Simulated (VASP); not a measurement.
Here is a VASP 6.6.1 calculation.

INCAR

```
PREC = Accurate
ENCUT = 520
EDIFF = 1E-6
ISMEAR = 0
SIGMA = 0.05
LREAL = False
LASPH = True
NELM = 200
ALGO = Normal
ISIF = 2
LWAVE = False
LCHARG = False
ISPIN = 2
MAGMOM = 0 0 0 0 0 0 0 0 1
LORBIT = 11
LDIPOL = True
IDIPOL = 3
DIPOL = 0.5 0.5 0.333
GGA = PE
NBANDS = 30
GGA_COMPAT = False
NELMDL = -8
```

KPOINTS

```
regular mesh
0
Gamma
  9 6 1
```

Contents of POSCAR:

```
Si4HC4
1.0
    3.0967389835      0.0000000000      0.0000000000
    0.0000000000      4.3794502696      0.0000000000
    0.0000000000      0.0000000000     20.1332068295
Si C H
4 4 1
Direct
    0.5000000000      0.5000000000      0.1986767450
    0.0000000000      0.0000000000      0.2755829977
    0.5000000000      0.4971400051      0.3554907352
    0.0000000000      0.9498903695      0.4168952500
    0.0000000000      0.2500000000      0.1986767450
    0.5000000000      0.7500000000      0.2755829977
    0.0000000000      0.2559423864      0.3541649037
    0.5000000000      0.7547379437      0.4288043580
    1.0000000000      0.9214046103      0.4955644470
```

Potentials or basis: VASP PAW PBE potentials, release 64 (Si, C, H).

The run is started by

```bash
$ cat potpaw_PBE.64/Si/POTCAR potpaw_PBE.64/C/POTCAR potpaw_PBE.64/H/POTCAR > POTCAR
$ mpirun -np 1 vasp_std > vasp.out
```

**Question.** Predict the largest force.

**Answer.** 3.233 eV/Å.

**Question.** Estimate the site moments.

**Answer.** Si +0.00, +0.01, -0.00 (each value once); C +0.00, +0.03 (each value once); H +0.01 μB.

**Question.** Predict the net moment.

**Answer.** 0.11 μB per cell.

Forces in eV/Å, atoms in the order of the input:
```
Si   0.000 -2.853  1.520
Si   0.000  0.649 -0.934
Si   0.000 -0.722  0.164
Si   0.000  0.702  1.762
C    0.000  1.786 -0.354
C    0.000  0.740  0.102
C    0.000 -0.247 -0.571
C    0.000 -0.532 -1.685
H    0.000  0.477 -0.005
```

Cost: the PBE single point behind this (9 atoms in its input) took 7.7 min of wall time on one MPI rank of Intel Xeon 6975P-C (Granite Rapids). The host was shared, so the time is rough.
